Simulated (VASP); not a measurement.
The system is Li.

```
Li
1.0
    -1.75465    1.75465    1.75465
     1.75465   -1.75465    1.75465
     1.75465    1.75465   -1.75465
Li
1
Direct
  0.00000 0.00000 0.00000
```

- Program: VASP 6.6.1
- Task: relaxation of cell and atoms
- Functional: B3LYP
- Potentials or basis: VASP PAW PBE potentials, release 64 (Li_sv)
- Cutoff: 600 eV
- k mesh: 6 × 6 × 6
- Occupations: fermi-dirac, width 0.05 eV
- Spin: no spin polarisation

At the start: pressure -0.7 GPa; volume 21.61 Å³/atom.

Problem. How do energy, volume and symmetry change on relaxing?

Solution. Over 4 steps the energy falls by 3.2 meV/atom and the volume is 20.21 Å³/atom (-6.5 %); space group Im-3m (No. 229, to 0.1 Å) before and after.

Step by step:
```csv
step,energy change (eV),largest force (eV/Å),pressure (GPa),volume (Å³)
1,0.0000,0.0000,-0.73,21.61
2,-0.0013,0.0000,-0.63,21.30
3,-0.0032,0.0000,-0.11,20.39
4,-0.0032,0.0000,0.02,20.21
```

Final structure:
```cif
data_structure
_symmetry_space_group_name_H-M 'P 1'
_symmetry_Int_Tables_number 1
_cell_length_a 2.9719
_cell_length_b 2.9719
_cell_length_c 2.9719
_cell_angle_alpha 109.471
_cell_angle_beta 109.471
_cell_angle_gamma 109.471
_cell_volume 20.21
loop_
_atom_site_label
_atom_site_type_symbol
_atom_site_fract_x
_atom_site_fract_y
_atom_site_fract_z
_atom_site_occupancy
Li1 Li 0.00000 0.00000 0.00000 1
```

Caveat: the k points lie up to 0.43 Å⁻¹ apart in the final cell, too coarse for converged energies and pressures of a metal; the cutoff is under 1.25 times the usual one of these potentials, so pressure, stress and relaxed cells hold a basis-set (Pulay) error; the PAW data sets were made with another functional, which shifts forces and pressure a little.

Run time: the B3LYP cell relaxation behind this needed 3.5 min of wall time on one MPI rank of Intel Xeon Platinum 8375C (Ice Lake). The command was `mpirun -np 1 vasp_std > vasp.out`. The host was shared, so the time is rough.
